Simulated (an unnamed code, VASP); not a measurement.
Two plane-wave programs on TiO2

```
Ti O
1.0
     4.59695    0.00000    0.00000
     0.00000    4.59695    0.00000
     0.00000    0.00000    2.95354
Ti O
2 4
Direct
  0.00000 0.00000 0.00000
  0.50000 0.50000 0.50000
  0.30463 0.30463 0.00000
  0.19537 0.80463 0.50000
  0.69537 0.69537 0.00000
  0.80463 0.19537 0.50000
```

Alike in both runs: functional r2SCAN; k mesh 6 × 6 × 10; occupations gaussian, width 0.02 eV; no spin polarisation.

The unnamed code relaxed the structure, and its values are those at the end. VASP's run is a single point on that final structure, the one shown.

```csv
,VASP,unnamed code
version,VASP 6.6.1,unnamed code
potentials or method,"VASP PAW PBE potentials, release 64 (Ti_sv, O)","scalar-relativistic, plane waves, PAW"
plane-wave cutoff (eV),660,500
valence electrons in the cell,48,48
```

```csv
,VASP,unnamed code,unnamed code less VASP
gap on the k mesh at the Fermi level (eV),2.23,2.22,-0.010
least direct gap on the mesh (eV),2.23,2.22,-0.010
pressure (GPa),1.0,0.0,-0.99
rms of the force components (eV/Å),0.015,0.001,-0.0136
```

VASP's potentials were made for PBE, not for r2SCAN.

Run times:

|  | unnamed code | VASP |
| --- | --- | --- |
| wall time | 18 s | not given |
| run on | 2 threads | 1 core |
| processor | Intel Xeon 6975P-C (Granite Rapids) | Intel Xeon Platinum 8259CL (Skylake/Cascade Lake) |
| launch command | `dft run input.yaml --threads 2 --pin off --max-ram 5120MiB --backend cpu --events-out ev --progress --plain --runs-dir out` | `mpirun -np 1 vasp_std > vasp.out` |

Each time is that of a single run on a host shared with other jobs, which can slow it. The unnamed code's time covers its whole relaxation, of 5 steps. The unnamed code was a development build. These times show the scale of the cost.
